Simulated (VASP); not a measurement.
# AlN (P6_3mc) in VASP: notebook, part 2 of 2

VASP 6.6.1. The steps go on from the part before.

## (3) Single point, PBE-based screened hybrid with 50 % exact exchange

Input file POSCAR:

```
AlN
1.0
    3.1066945025      0.0000000000      0.0000000000
   -1.5533472512      2.6904763609      0.0000000000
    0.0000000000      0.0000000000      4.9785885509
Al N
2 2
Direct
    0.3333333333      0.6666666667     -0.0007956041
    0.6666666667      0.3333333333      0.4992043959
    0.3333333333      0.6666666667      0.3807956041
    0.6666666667      0.3333333333      0.8807956041
```

Input file INCAR.step1:

```
SYSTEM = AlN
ALGO = Normal
EDIFF = 1E-5
ENCUT = 520
GGA = PE
ISIF = 2
ISMEAR = 0
LASPH = .True.
LREAL = .False.
LWAVE = .True.
NBANDS = 16
NELM = 80
PREC = Accurate
SIGMA = 0.01
```

Input file INCAR.step2:

```
SYSTEM = AlN
AEXX = 0.5
ALGO = Normal
EDIFF = 1E-6
ENCUT = 520
GGA = PE
HFSCREEN = 0.1
ISIF = 2
ISMEAR = 0
ISTART = 1
LASPH = .True.
LCHARG = .True.
LELF = .True.
LHFCALC = .True.
LREAL = .False.
LVHAR = .True.
LWAVE = .False.
NBANDS = 16
NELM = 80
PREC = Accurate
PRECFOCK = Normal
SIGMA = 0.01
```

Input file KPOINTS:

```
k-points
0
Gamma
  6 6 2
  0 0 0
```

Potentials or basis: VASP PAW PBE potentials, release 64 (Al, N).

Started as:

```sh
$ cat potpaw_PBE.64/Al/POTCAR potpaw_PBE.64/N/POTCAR > POTCAR
$ cp INCAR.step1 INCAR
$ mpirun -np 1 vasp_std > vasp.out
$ cp INCAR.step2 INCAR
$ mpirun -np 1 vasp_std > vasp.out
```

OUTCAR:

```text
SYSTEM = AlN
   AEXX = 0.5
   EDIFF = 1E-6
   ENCUT = 520
   GGA = PE
   HFSCREEN = 0.1
   ISIF = 2
   ISMEAR = 0
   ISTART = 1
   LASPH = .True.
   LHFCALC = .True.
   LREAL = .False.
   NELM = 80
   PREC = Accurate
   PRECFOCK = Normal

 ion  position               nearest neighbor table
   1  0.333  0.667  0.999-   4 1.89   4 1.89   4 1.89   3 1.90   2 3.07   2 3.07   2 3.07   2 3.07
                             2 3.07   2 3.07
   2  0.667  0.333  0.499-   3 1.89   3 1.89   3 1.89   4 1.90   1 3.07   1 3.07   1 3.07   1 3.07
                             1 3.07   1 3.07
   3  0.333  0.667  0.381-   2 1.89   2 1.89   2 1.89   1 1.90
   4  0.667  0.333  0.881-   1 1.89   1 1.89   1 1.89   2 1.90

  LATTYP: Found a hexagonal cell.
 ALAT       =     3.1066945025
 C/A-ratio  =     1.6025356040

  Lattice vectors:

 A1 = (   3.1066945025,   0.0000000000,   0.0000000000)
 A2 = (  -1.5533472512,   2.6904763609,   0.0000000000)
 A3 = (   0.0000000000,   0.0000000000,   4.9785885509)

Analysis of symmetry for initial positions (statically):
=====================================================================
 Subroutine PRICEL returns:
 Original cell was already a primitive cell.

 Routine SETGRP: Setting up the symmetry group for a
 hexagonal supercell.

 Subroutine GETGRP returns: Found 12 space group operations
 (whereof  6 operations were pure point group operations)
 out of a pool of 24 trial point group operations.

The static configuration has the point symmetry C_3v.
 The point group associated with its full space group is C_6v.

Analysis of symmetry for dynamics (positions and initial velocities):
=====================================================================
 Subroutine PRICEL returns:
 Original cell was already a primitive cell.

 Routine SETGRP: Setting up the symmetry group for a
 hexagonal supercell.

 Subroutine GETGRP returns: Found 12 space group operations
 (whereof  6 operations were pure point group operations)
 out of a pool of 24 trial point group operations.

The dynamic configuration has the point symmetry C_3v.
 The point group associated with its full space group is C_6v.

 Subroutine INISYM returns: Found 12 space group operations
 (whereof  6 operations are pure point group operations),
 and found     1 'primitive' translations

----------------------------------------------------------------------------------------

                                     Primitive cell

  volume of cell :      41.6135

  direct lattice vectors                    reciprocal lattice vectors
     3.106694502  0.000000000  0.000000000     0.321885528  0.185840696  0.000000000
    -1.553347251  2.690476361  0.000000000     0.000000000  0.371681392  0.000000000
     0.000000000  0.000000000  4.978588551     0.000000000  0.000000000  0.200860141

  length of vectors
     3.106694502  3.106694502  4.978588551     0.371681392  0.371681392  0.200860141

  position of ions in fractional coordinates (direct lattice)
     0.333333333  0.666666667  0.999204396
[... 49 lines left out ...]
  0.500000  0.000000  0.500000      3.000000
  0.166667  0.166667  0.500000      6.000000
  0.333333  0.166667  0.500000     12.000000
  0.333333  0.333333  0.500000      2.000000
   k-points           NKPTS =     14   k-points in BZ     NKDIM =     72   number of bands    NBANDS=     16
   number of dos      NEDOS =    301   number of ions     NIONS =      4
   total plane-waves  NPLWV =  23040
   dimension x,y,z NGX =    24 NGY =   24 NGZ =   40
   dimension x,y,z NGXF=    48 NGYF=   48 NGZF=   80
   ions per type =               2   2
   NGX,Y,Z   is equivalent  to a cutoff of  12.84, 12.84, 13.36 a.u.
   NGXF,Y,Z  is equivalent  to a cutoff of  25.69, 25.69, 26.71 a.u.
 SYSTEM =  AlN
   PREC   = accura    normal or accurate (medium, high low for compatibility)
   ISTART =      1    job   : 0-new  1-cont  2-samecut
   ICHARG =      0    charge: 1-file 2-atom 10-const
   ISPIN  =      1    spin polarized calculation?
   LNONCOLLINEAR =      F non collinear calculations
   LSORBIT =      F    spin-orbit coupling
   LASPH  =      T    aspherical Exc in radial PAW
   ENCUT  =  520.0 eV  38.22 Ry    6.18 a.u.   5.78  5.78  9.26*2*pi/ulx,y,z
   NELM   =     80;   NELMIN=  2; NELMDL=  0     # of ELM steps
   EDIFF  = 0.1E-05   stopping-criterion for ELM
   LREAL  =      F    real-space projection
   EDIFFG = 0.1E-04   stopping-criterion for IOM
   NSW    =      0    number of steps for IOM
   IBRION =     -1    ionic relax: 0-MD 1-quasi-New 2-CG
   NFREE  =      0    steps in history (QN), initial steepest desc. (CG)
   ISIF   =      2    stress and relaxation
   ISYM   =      3    0-nonsym 1-usesym 2-fastsym
   POTIM  = 0.5000    time-step for ionic-motion
   TEBEG  =    0.0;   TEEND  =   0.0 temperature during run
   PSTRESS=    0.0 pullay stress
   NELECT =      16.0000    total number of electrons
   NUPDOWN=      -1.0000    fix difference up-down
   EMIN   =  10.00;   EMAX   =-10.00  energy-range for DOS
   EFERMI =   0.00;   METHOD = LEGACY
   ISMEAR =     0;   SIGMA  =   0.01  broadening in eV -4-tet -1-fermi 0-gaus
   EFERMI_NEDOS =   21; number of points for ismear=-14 and -15
   IALGO  =     38    algorithm
   IMIX   =      1    mixing-type and parameters
     AMIX     =   0.40;   BMIX     =  1.00
     AMIX_MAG =   1.60;   BMIX_MAG =  1.00
  volume/ion in A,a.u.               =      10.40        70.21
  Fermi-wavevector in a.u.,A,eV,Ry     =   1.190429  2.249585 19.281105  1.417121
  Thomas-Fermi vector in A             =   2.326514
   LORBIT       =      0    0 simple, 1 ext, 2 COOP (PROOUT), +10 PAW based schemes
   GGA     = PE    functional components
   LHFCALC =     T    Hartree Fock is set to
   PRECFOCK=normal    Normal, Fast or Accurate (Low or Medium for compatibility)
   ENCUT4O =  -1.0   cutoff for four orbital integrals eV
   NKREDX  =     1    reduce k-point grid by
   NKREDY  =     1    reduce k-point grid by
   NKREDZ  =     1    reduce k-point grid by
   AEXX    =    0.5000 exact exchange contribution
   HFSCREEN=    0.1000 screening length (either q_TF or 0.3 A-1)
   HFSCREENC=   0.1000 screening length for correlation (either q_TF or 0.3 A-1)
   ENCUTFOCK=  -1.0 apply spherical cutoff to Coloumb kernel
   IVDW    =     0    specifies the selected vdW correction
   LEPSILON=     F    determine dielectric tensor
   LRPA    =     F    only Hartree local field effects (RPA)
 non-spin polarized calculation
 Gauss-broadening in eV      SIGMA  =   0.01
  energy-cutoff  :      520.00
  volume of cell :       41.61
 maximum number of plane-waves:      1152
 NGX is ok and might be reduce to    24

 number of electron      15.9999996 magnetization

 Free energy of the ion-electron system (eV)
  ---------------------------------------------------
  ext. energy  EPLUGINS =         0.00000000
  ---------------------------------------------------
  free energy    TOTEN  =       -42.22415943 eV

  energy without entropy =      -42.22415943  energy(sigma->0) =      -42.22415943

 E-fermi :   3.9712     XC(G=0):  -6.7226

 val. band max:        3.8855060772   @ k =   0.0000   0.0000   0.0000
 cond. band min:      11.6101198788   @ k =   0.0000   0.0000   0.0000
 fundamental gap:      7.7246138016
 Fermi energy:         3.9712020014

 k-point     1 :       0.0000    0.0000    0.0000
  band No.  band energies     occupation
      1     -14.3761      2.00000
      2     -11.9230      2.00000
      3      -3.1742      2.00000
      4       2.8719      2.00000
      5       2.8719      2.00000
      6       3.6725      2.00000
[... 243 lines left out ...]
      3      -1.8265      2.00000
      4      -1.8265      2.00000
      5      -0.6102      2.00000
      6      -0.6102      2.00000
[... 8 lines left out ...]
     15      21.9473      0.00000
     16      21.9473      0.00000

------------------------ aborting loop because EDIFF is reached ----------------------------------------

  FORCE on cell =-STRESS in cart. coord.  units (eV):
  Direction    XX          YY          ZZ          XY          YZ          ZX
  --------------------------------------------------------------------------------------
  -------------------------------------------------------------------------------------
  Total       -1.6618332     -1.6618332     -1.6570167     -0.0000000      0.0000000      0.0000000
  in kB      -63.9829187    -63.9829187    -63.7974773     -0.0000000      0.0000000      0.0000000
  external PRESSURE =     -63.9211049 kB  Pullay stress =       0.0000000 kB

 VOLUME and BASIS-vectors are now :
 -----------------------------------------------------------------------------
  energy-cutoff  :      520.00
  volume of cell :       41.61
      direct lattice vectors                 reciprocal lattice vectors
     3.106694502  0.000000000  0.000000000     0.321885528  0.185840696  0.000000000
    -1.553347251  2.690476361  0.000000000     0.000000000  0.371681392  0.000000000
     0.000000000  0.000000000  4.978588551     0.000000000  0.000000000  0.200860141

 POSITION                                       TOTAL-FORCE (eV/Angst)
 -----------------------------------------------------------------------------------
     -0.00000      1.79365      4.97463        -0.000000      0.000000     -0.006633
      1.55335      0.89683      2.48533         0.000000     -0.000000     -0.006633
     -0.00000      1.79365      1.89582        -0.000000      0.000000      0.006633
      1.55335      0.89683      4.38512         0.000000     -0.000000      0.006633
 -----------------------------------------------------------------------------------
    total drift:                                0.000000     -0.000000     -0.000549

  FREE ENERGIE OF THE ION-ELECTRON SYSTEM (eV)
  ---------------------------------------------------
  free  energy   TOTEN  =       -42.2241594261 eV

  energy  without entropy=      -42.2241594261  energy(sigma->0) =      -42.22415943
```

Wall time 8.7 min (1 thread of Intel Xeon Platinum 8488C (Sapphire Rapids), shared host); peak memory 0.25 GiB.

Results:

- Free energy: -42.2242 eV
- Pressure: -6.4 GPa
- Largest force: 0.007 eV/Å
- Band gap on the k mesh: 7.72 eV

Forces in eV/Å, atoms in the order of the input:
```
Al   0.000  0.000 -0.007
Al   0.000  0.000 -0.007
N    0.000  0.000  0.007
N    0.000  0.000  0.007
```

Caveat: the k points lie up to 0.63 Å⁻¹ apart; the PAW data sets were made with another functional, which shifts forces and pressure a little.

## (4) Single point, PBE-based screened hybrid with 10 % exact exchange

POSCAR is that of step 3.

Changes to INCAR.step1 since step 3:

```diff
@@ -11,3 +11,3 @@
 NBANDS = 16
-NELM = 80
+NELM = 100
 PREC = Accurate
```

Changes to INCAR.step2 since step 3:

```diff
@@ -1,3 +1,3 @@
 SYSTEM = AlN
-AEXX = 0.5
+AEXX = 0.1
 ALGO = Normal
@@ -18,3 +18,3 @@
 NBANDS = 16
-NELM = 80
+NELM = 100
 PREC = Accurate
```

KPOINTS is that of step 3.

Started as:

```sh
$ cat potpaw_PBE.64/Al/POTCAR potpaw_PBE.64/N/POTCAR > POTCAR
$ cp INCAR.step1 INCAR
$ mpirun -np 1 vasp_std > vasp.out
$ cp INCAR.step2 INCAR
$ mpirun -np 1 vasp_std > vasp.out
```

Wall time 6.1 min (1 thread of Intel Xeon Platinum 8488C (Sapphire Rapids), shared host); peak memory 0.25 GiB.

The run converged. Its results:

- Free energy: -32.1746 eV
- Pressure: 2.2 GPa
- Largest force: 0.011 eV/Å
- Band gap on the k mesh: 4.92 eV

Forces on the atoms (eV/Å):
```
Al   0.000  0.000 -0.011
Al   0.000  0.000 -0.011
N    0.000  0.000  0.011
N    0.000  0.000  0.011
```

Stress tensor (GPa, compression positive):
```
2.21 0.00 0.00
0.00 2.21 0.00
0.00 0.00 2.11
```

Levels at points of the mesh, in eV from the valence-band top:
```tsv
k point	band 6	band 7	band 8	band 9	band 10	band 11
(0.00, 0.00, 0.00)	-0.21	-0.21	0.00	4.92	7.43	11.54
(0.50, 0.00, 0.00)	-2.17	-1.83	-0.72	6.50	6.52	8.98
(0.00, 0.00, 0.50)	-0.56	-0.56	-0.56	7.24	7.24	11.18
(0.50, 0.00, 0.50)	-1.52	-1.42	-1.42	6.00	6.00	10.05
```

Caveat: the k points lie up to 0.63 Å⁻¹ apart; the PAW data sets were made with another functional, which shifts forces and pressure a little.

## (5) Single point, HSE06

POSCAR is that of step 4.

Input file INCAR.step1:

```
SYSTEM = AlN
PREC = Accurate
ENCUT = 520
EDIFF = 1E-5
ISMEAR = 0
SIGMA = 0.01
LREAL = .FALSE.
LASPH = .TRUE.
NELM = 100
ALGO = Normal
ISIF = 2
LWAVE = .TRUE.
GGA = PE
NBANDS = 16
```

Input file INCAR.step2:

```
SYSTEM = AlN
PREC = Accurate
ENCUT = 520
EDIFF = 1E-6
ISMEAR = 0
SIGMA = 0.01
LREAL = .FALSE.
LASPH = .TRUE.
NELM = 100
ALGO = Normal
ISIF = 2
LWAVE = .FALSE.
LCHARG = .TRUE.
GGA = PE
LHFCALC = .TRUE.
HFSCREEN = 0.2079
PRECFOCK = Normal
LELF = .TRUE.
LVHAR = .TRUE.
ISTART = 1
NBANDS = 16
```

Input file KPOINTS:

```
Automatic mesh
0
G
  6 6 2
  0 0 0
```

Started as:

```sh
$ cat potpaw_PBE.64/Al/POTCAR potpaw_PBE.64/N/POTCAR > POTCAR
$ cp INCAR.step1 INCAR
$ mpirun -np 1 vasp_std > vasp.out
$ cp INCAR.step2 INCAR
$ mpirun -np 1 vasp_std > vasp.out
```

Wall time 6.8 min (1 thread of Intel Xeon Platinum 8488C (Sapphire Rapids), shared host); peak memory 0.25 GiB.

The run converged. Its results:

```
Free energy            : -34.8994 eV
Pressure               : -0.9 GPa
Largest force          : 0.009 eV/Å
Band gap on the k mesh : 5.60 eV
```

Forces in eV/Å, atoms in the order of the input:
```
Al   0.000  0.000 -0.009
Al   0.000  0.000 -0.009
N    0.000  0.000  0.009
N    0.000  0.000  0.009
```

Stress tensor (GPa, compression positive):
```
-0.78  0.00  0.00
 0.00 -0.78  0.00
 0.00  0.00 -1.00
```

Levels at points of the mesh, in eV from the valence-band top:
```
           k point  band 6  band 7  band 8  band 9  band 10  band 11
(0.00, 0.00, 0.00)   -0.22   -0.22    0.00    5.60     8.17    12.50
(0.50, 0.00, 0.00)   -2.29   -1.89   -0.76    7.18     7.20     9.76
(0.00, 0.00, 0.50)   -0.60   -0.60   -0.60    7.99     7.99    12.03
(0.50, 0.00, 0.50)   -1.61   -1.49   -1.49    6.67     6.67    10.82
```

Caveat: the k points lie up to 0.63 Å⁻¹ apart; the PAW data sets were made with another functional, which shifts forces and pressure a little.

## (6) Overview

| level | share of exact exchange | screening parameter | gap on the mesh (eV) | pressure (GPa) | largest force (eV/Å) |
| --- | --- | --- | --- | --- | --- |
| HSE06 | 0.25 | 0.2079 1/Å | 5.60 | -0.9 | 0.01 |
| PBE-based screened hybrid with 50 % exact exchange | 0.5 | 0.1 1/Å | 7.72 | -6.4 | 0.01 |
| PBE-based screened hybrid with 10 % exact exchange | 0.1 | 0.1 1/Å | 4.92 | 2.2 | 0.01 |

Alike in all rows: task single point; potentials or basis VASP PAW PBE potentials, release 64 (Al, N); no spin polarisation; cell as given; k mesh 6 × 6 × 2; cutoff (eV) 520; smearing gaussian 0.01 eV.

Caveats: all runs use coarse meshes; the PAW data sets were made with another functional, which shifts forces and pressure a little.

Total energies depend on the potentials used, so only differences within one code and one set of settings carry meaning.
